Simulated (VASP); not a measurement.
**S: electric field gradients with PBE**

Crystal: S.

```
S
1.0
     5.39546    0.00000    0.00000
     0.00000    5.39546    0.00000
     0.00000    0.00000    2.80282
S
4
Direct
  0.88339 0.88339 0.50000
  0.11661 0.11661 0.50000
  0.38339 0.61661 0.00000
  0.61661 0.38339 0.00000
```

* Program: VASP 6.6.1
* Task: electric field gradients
* Functional: PBE
* Potentials or basis: VASP PAW PBE potentials, release 64 (S)
* Cutoff: 400 eV
* k mesh: 4 × 4 × 6
* Occupations: gaussian, width 0.1 eV
* Spin: no spin polarisation
* Dipole correction: no
* Further INCAR settings: ALGO = Normal; EDIFF = 1e-08; NBANDS = 20

```yaml
Pressure: 14.3 GPa
Largest_force: 4.103 eV/Å
Band_gap_on_the_k_mesh: zero (bands 12 and 13 overlap by 2.52 eV)
Largest_electric_field_gradient_by_atom: S -31.8 V/Å²
```

Forces on the atoms (eV/Å):
```
S   -2.901 -2.901  0.000
S    2.901  2.901  0.000
S   -2.901  2.901  0.000
S    2.901 -2.901  0.000
```

Stress tensor (GPa, compression positive):
```
17.46  0.00  0.00
 0.00 17.46  0.00
 0.00  0.00  7.91
```

Levels at points of the mesh, in eV from the Fermi level:
| k point | band 8 | band 9 | band 10 | band 11 | band 12 | band 13 | band 14 | band 15 | band 16 | band 17 |
| --- | --- | --- | --- | --- | --- | --- | --- | --- | --- | --- |
| (0.00, 0.00, 0.00) | -5.23 | -3.24 | -1.37 | -0.75 | 1.07 | 3.31 | 3.31 | 5.21 | 5.21 | 5.53 |
| (0.50, 0.00, 0.00) | -3.81 | -1.09 | -1.09 | -1.07 | -1.07 | 3.32 | 3.32 | 3.45 | 3.45 | 6.96 |
| (0.50, 0.50, 0.00) | -5.14 | -1.06 | -1.06 | -0.68 | -0.68 | 3.25 | 3.25 | 4.69 | 4.69 | 5.81 |
| (0.00, 0.00, 0.50) | -4.34 | -4.27 | -4.27 | -2.35 | -2.35 | -0.16 | -0.16 | 3.87 | 3.87 | 5.02 |
| (0.50, 0.00, 0.50) | -4.66 | -4.00 | -4.00 | -2.95 | -2.95 | 0.38 | 0.38 | 5.94 | 5.94 | 6.14 |
| (0.50, 0.50, 0.50) | -4.86 | -4.24 | -4.24 | -1.96 | -1.96 | 0.66 | 0.66 | 4.02 | 4.02 | 5.87 |

Electric field gradients, principal values (V/Å²):
| atom | least | middle | greatest (by size) |
| --- | --- | --- | --- |
| 1 S | 1.632 | 30.163 | -31.796 |
| 2 S | 1.632 | 30.163 | -31.796 |
| 3 S | 1.632 | 30.163 | -31.796 |
| 4 S | 1.632 | 30.163 | -31.796 |

Wall time 19 s on 1 thread of Intel(R) Xeon(R) Platinum 8259CL CPU @ 2.50GHz (Skylake/Cascade Lake) (shared host), peak memory 0.16 GiB.

Caveat: the k points lie up to 0.37 Å⁻¹ apart, too coarse for converged energies and pressures of a metal; this functional lacks dispersion, which holds the molecules together, so the pressure and a relaxed volume are unreliable; without QUAD_EFG the Cq values of the log hold for a quadrupole moment of 1 mb, not for the nuclei; forces of over 1 eV/Å act on the atoms, so gaps and moduli don't describe the material at rest.
